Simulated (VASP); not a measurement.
# Cs3N (Fm-3m) in VASP: notebook

Runs on Cs3N. Level: PBE. Tasks: single point.

Everything below comes from runs of VASP 6.6.1. Logs are shortened: lines on timing, memory, paths and dates and some standing lists are left out, and cuts for length are marked.

### 1 The cell of the first run

Symmetry: Fm-3m, No. 225, cubic system. The conventional cell has a = 8.552 Å, b = 8.552 Å, c = 8.552 Å, α = 90.00°, β = 90.00°, γ = 90.00°. Cs (site symmetry m-3m) has 8 Cs at 3.70 Å and 6 N at 4.28 Å within 4.9 Å. Within 4.9 Å of Cs (site symmetry -43m) lie 10 Cs at 3.70 to 4.28 Å and 4 N at 3.70 Å. N (site symmetry m-3m) has 14 Cs at 3.70 to 4.28 Å within 4.9 Å.

The cell was generated, and may not be a known phase.

### 2 Single point, PBE

INCAR reads:

```
PREC     = Accurate       # precision mode
ENCUT    = 600            # plane-wave cutoff, eV
EDIFF    = 1E-6           # SCF threshold, eV
ISMEAR   = 0              # smearing method
SIGMA    = 0.15           # smearing width, eV
LREAL    = F              # projectors in reciprocal space
LASPH    = T              # aspherical terms in the spheres
NELM     = 120            # most SCF steps
ALGO     = Normal         # electronic algorithm
ISIF     = 2              # what is computed and relaxed
LWAVE    = F              # write WAVECAR
LCHARG   = F              # write CHGCAR
GGA      = PE             # functional
NBANDS   = 24             # bands
GGA_COMPAT= F
```

KPOINTS reads:

```
Automatic mesh
0
Gamma
  3 3 3
```

POSCAR reads:

```
Cs3N
1.0
    0.0000000000      4.2761752400      4.2761752400
    4.2761752400      0.0000000000      4.2761752400
    4.2761752400      4.2761752400      0.0000000000
Cs N
3 1
Direct
    0.5000000000      0.5000000000      0.5000000000
    0.2500000000      0.2500000000      0.2500000000
    0.7500000000      0.7500000000      0.7500000000
    0.0000000000      0.0000000000      0.0000000000
```

Potentials or basis: VASP PAW PBE potentials, release 64 (Cs_sv, N).

The run is started by

```bash
$ cat potpaw_PBE.64/Cs_sv/POTCAR potpaw_PBE.64/N/POTCAR > POTCAR
$ mpirun -np 1 vasp_std > vasp.out
```

OUTCAR:

```text
PREC = Accurate
   ENCUT = 600
   EDIFF = 1E-6
   ISMEAR = 0
   LREAL = F
   LASPH = T
   NELM = 120
   ISIF = 2
   GGA = PE

 ion  position               nearest neighbor table
   1  0.500  0.500  0.500-
   2  0.250  0.250  0.250-
   3  0.750  0.750  0.750-
   4  0.000  0.000  0.000-

  LATTYP: Found a face centered cubic cell.
 ALAT       =     8.5523504800

  Lattice vectors:

 A1 = (   0.0000000000,   4.2761752400,   4.2761752400)
 A2 = (   4.2761752400,   0.0000000000,   4.2761752400)
 A3 = (   4.2761752400,   4.2761752400,   0.0000000000)

Analysis of symmetry for initial positions (statically):
=====================================================================
 Subroutine PRICEL returns:
 Original cell was already a primitive cell.

 Routine SETGRP: Setting up the symmetry group for a
 face centered cubic supercell.

 Subroutine GETGRP returns: Found 48 space group operations
 (whereof 48 operations were pure point group operations)
 out of a pool of 48 trial point group operations.

The static configuration has the point symmetry O_h .

Analysis of symmetry for dynamics (positions and initial velocities):
=====================================================================
 Subroutine PRICEL returns:
 Original cell was already a primitive cell.

 Routine SETGRP: Setting up the symmetry group for a
 face centered cubic supercell.

 Subroutine GETGRP returns: Found 48 space group operations
 (whereof 48 operations were pure point group operations)
 out of a pool of 48 trial point group operations.

The dynamic configuration has the point symmetry O_h .

 Subroutine INISYM returns: Found 48 space group operations
 (whereof 48 operations are pure point group operations),
 and found     1 'primitive' translations

----------------------------------------------------------------------------------------

                                     Primitive cell

  volume of cell :     156.3855

  direct lattice vectors                    reciprocal lattice vectors
     0.000000000  4.276175240  4.276175240    -0.116926920  0.116926920  0.116926920
     4.276175240  0.000000000  4.276175240     0.116926920 -0.116926920  0.116926920
     4.276175240  4.276175240  0.000000000     0.116926920  0.116926920 -0.116926920

  length of vectors
[... 61 lines left out ...]
   LSORBIT =      F    spin-orbit coupling
   LASPH  =      T    aspherical Exc in radial PAW
   ENCUT  =  600.0 eV  44.10 Ry    6.64 a.u.  12.08 12.08 12.08*2*pi/ulx,y,z
   NELM   =    120;   NELMIN=  2; NELMDL= -5     # of ELM steps
   EDIFF  = 0.1E-05   stopping-criterion for ELM
   LREAL  =      F    real-space projection
   EDIFFG = 0.1E-04   stopping-criterion for IOM
   NSW    =      0    number of steps for IOM
   IBRION =     -1    ionic relax: 0-MD 1-quasi-New 2-CG
   NFREE  =      0    steps in history (QN), initial steepest desc. (CG)
   ISIF   =      2    stress and relaxation
   ISYM   =      2    0-nonsym 1-usesym 2-fastsym
   POTIM  = 0.5000    time-step for ionic-motion
   TEBEG  =    0.0;   TEEND  =   0.0 temperature during run
   PSTRESS=    0.0 pullay stress
   NELECT =      32.0000    total number of electrons
   NUPDOWN=      -1.0000    fix difference up-down
   EMIN   =  10.00;   EMAX   =-10.00  energy-range for DOS
   EFERMI =   0.00;   METHOD = LEGACY
   ISMEAR =     0;   SIGMA  =   0.15  broadening in eV -4-tet -1-fermi 0-gaus
   EFERMI_NEDOS =   21; number of points for ismear=-14 and -15
   IALGO  =     38    algorithm
   IMIX   =      4    mixing-type and parameters
     AMIX     =   0.40;   BMIX     =  1.00
     AMIX_MAG =   1.60;   BMIX_MAG =  1.00
  volume/ion in A,a.u.               =      39.10       263.84
  Fermi-wavevector in a.u.,A,eV,Ry     =   0.964701  1.823020 12.662231  0.930648
  Thomas-Fermi vector in A             =   2.094355
   LORBIT       =      0    0 simple, 1 ext, 2 COOP (PROOUT), +10 PAW based schemes
   GGA     = PE    functional components
   LHFCALC =     F    Hartree Fock is set to
   AEXX    =    0.0000 exact exchange contribution
   IVDW    =     0    specifies the selected vdW correction
   LEPSILON=     F    determine dielectric tensor
   LRPA    =     F    only Hartree local field effects (RPA)
 non-spin polarized calculation
 Gauss-broadening in eV      SIGMA  =   0.15
  energy-cutoff  :      600.00
  volume of cell :      156.39
 maximum number of plane-waves:      5237
   NGX = 25   NGY = 25   NGZ = 25

 number of electron      31.9999998 magnetization

 Free energy of the ion-electron system (eV)
  ---------------------------------------------------
  ext. energy  EPLUGINS =         0.00000000
  ---------------------------------------------------
  free energy    TOTEN  =        -7.25002920 eV

  energy without entropy =       -7.23535130  energy(sigma->0) =       -7.24269025

 E-fermi :   2.8715     XC(G=0):  -8.2237

 val. band max:        2.7773607150   @ k =   0.0000   0.0000   0.0000
 cond. band min:       3.3176590601   @ k =   0.0000   0.0000   0.0000
 fundamental gap:      0.5402983451
 Fermi energy:         2.8715417433

 k-point     1 :       0.0000    0.0000    0.0000
  band No.  band energies     occupation
      1     -21.4708      2.00000
      2     -20.4746      2.00000
      3     -20.4294      2.00000
      4      -8.5136      2.00000
      5      -8.5136      2.00000
      6      -8.5136      2.00000
[... 97 lines left out ...]
     23       5.8624      0.00000
     24       6.4864      0.00000

------------------------ aborting loop because EDIFF is reached ----------------------------------------

  FORCE on cell =-STRESS in cart. coord.  units (eV):
  Direction    XX          YY          ZZ          XY          YZ          ZX
  --------------------------------------------------------------------------------------
  -------------------------------------------------------------------------------------
  Total       -0.5078895     -0.5078895     -0.5078895      0.0000000     -0.0000000      0.0000000
  in kB       -5.2033538     -5.2033538     -5.2033538      0.0000000     -0.0000000      0.0000000
  external PRESSURE =      -5.2033538 kB  Pullay stress =       0.0000000 kB

 VOLUME and BASIS-vectors are now :
 -----------------------------------------------------------------------------
  energy-cutoff  :      600.00
  volume of cell :      156.39
      direct lattice vectors                 reciprocal lattice vectors
     0.000000000  4.276175240  4.276175240    -0.116926920  0.116926920  0.116926920
     4.276175240  0.000000000  4.276175240     0.116926920 -0.116926920  0.116926920
     4.276175240  4.276175240  0.000000000     0.116926920  0.116926920 -0.116926920

 POSITION                                       TOTAL-FORCE (eV/Angst)
 -----------------------------------------------------------------------------------
      4.27618      4.27618      4.27618         0.000000      0.000000     -0.000000
      2.13809      2.13809      2.13809         0.000000      0.000000      0.000000
      6.41426      6.41426      6.41426        -0.000000     -0.000000     -0.000000
      0.00000      0.00000      0.00000         0.000000      0.000000     -0.000000
 -----------------------------------------------------------------------------------
    total drift:                               -0.000000     -0.000000     -0.000000

  FREE ENERGIE OF THE ION-ELECTRON SYSTEM (eV)
  ---------------------------------------------------
  free  energy   TOTEN  =        -7.2500291989 eV

  energy  without entropy=       -7.2353512991  energy(sigma->0) =       -7.24269025
```

stdout:

```text
POSCAR found type information on POSCAR CsN
 POSCAR found :  2 types and       4 ions
 scaLAPACK will be used
 LDA part: xc-table for (Slater+PW92), standard interpolation
 POSCAR, INCAR and KPOINTS ok, starting setup
 FFT: planning ... GRIDC
 FFT: planning ... GRID_SOFT
 FFT: planning ... GRID
 WAVECAR not read
 entering main loop
```

It took 44 s on 1 thread of Intel Xeon 8259CL, shared host; peak memory 0.31 GiB.

Results:

| Quantity | Value |
| --- | --- |
| Free energy | -7.2500 eV |
| Pressure | -0.5 GPa |
| Band gap on the k mesh | 0.07 eV (least direct gap 0.28 eV) |

Levels at points of the mesh, in eV from the valence-band top:
| k point | band 12 | band 13 | band 14 | band 15 | band 16 | band 17 | band 18 | band 19 | band 20 | band 21 |
| --- | --- | --- | --- | --- | --- | --- | --- | --- | --- | --- |
| (0.00, 0.00, 0.00) | -9.58 | -9.58 | -0.22 | -0.22 | -0.22 | 0.07 | 0.61 | 0.61 | 3.19 | 3.19 |

Caveat: the k points lie up to 0.42 Å⁻¹ apart; the smearing spreads over this small gap; semilocal functionals underestimate gaps, and a narrow one can read as zero; spin-orbit coupling is left out, which moves the levels of the heavy elements; an odd mesh through Γ misses points on the zone boundary, where band edges can lie.

### 3 Single point, PBE

This run uses another cell than the first one, of 39.53 Å³/atom.

INCAR reads:

```
SYSTEM = Cs3N
PREC = Accurate
ENCUT = 600
EDIFF = 1E-6
ISMEAR = 0
SIGMA = 0.15
LREAL = .FALSE.
LASPH = .TRUE.
NELM = 120
ALGO = Normal
ISIF = 2
LWAVE = .FALSE.
LCHARG = .FALSE.
GGA = PE
NBANDS = 24
GGA_COMPAT = .FALSE.
```

KPOINTS reads:

```
Automatic mesh
0
G
  3 3 3
  0 0 0
```

POSCAR reads:

```
Cs3N
1.0
    0.0000000000      4.2918274681      4.2918274681
    4.2918274681      0.0000000000      4.2918274681
    4.2918274681      4.2918274681      0.0000000000
Cs N
3 1
Direct
    0.2500000000      0.2500000000      0.2500000000
    0.0000000000      0.0000000000      0.0000000000
    0.7500000000      0.7500000000      0.7500000000
    0.5000000000      0.5000000000      0.5000000000
```

Potentials or basis: VASP PAW PBE potentials, release 64 (Cs_sv, N).

The run is started by

```bash
$ cat potpaw_PBE.64/Cs_sv/POTCAR potpaw_PBE.64/N/POTCAR > POTCAR
$ mpirun -np 1 vasp_std > vasp.out
```

Wall time 50 s (1 thread of Intel Xeon 8259CL, shared host); peak memory 0.31 GiB.

The run converged. Its results:

- Free energy: -7.2445 eV
- Pressure: -0.6 GPa
- Band gap on the k mesh: 0.03 eV (least direct gap 0.24 eV)

Levels at points of the mesh, in eV from the valence-band top:
| k point | band 14 | band 15 | band 16 | band 17 | band 18 | band 19 |
| --- | --- | --- | --- | --- | --- | --- |
| (0.00, 0.00, 0.00) | -0.21 | -0.21 | -0.21 | 0.03 | 0.62 | 0.62 |

Caveat: the k points lie up to 0.42 Å⁻¹ apart; the smearing spreads over this small gap; semilocal functionals underestimate gaps, and a narrow one can read as zero; spin-orbit coupling is left out, which moves the levels of the heavy elements; an odd mesh through Γ misses points on the zone boundary, where band edges can lie.

The gap in the log of VASP goes by the Fermi energy; the results here count the filled bands.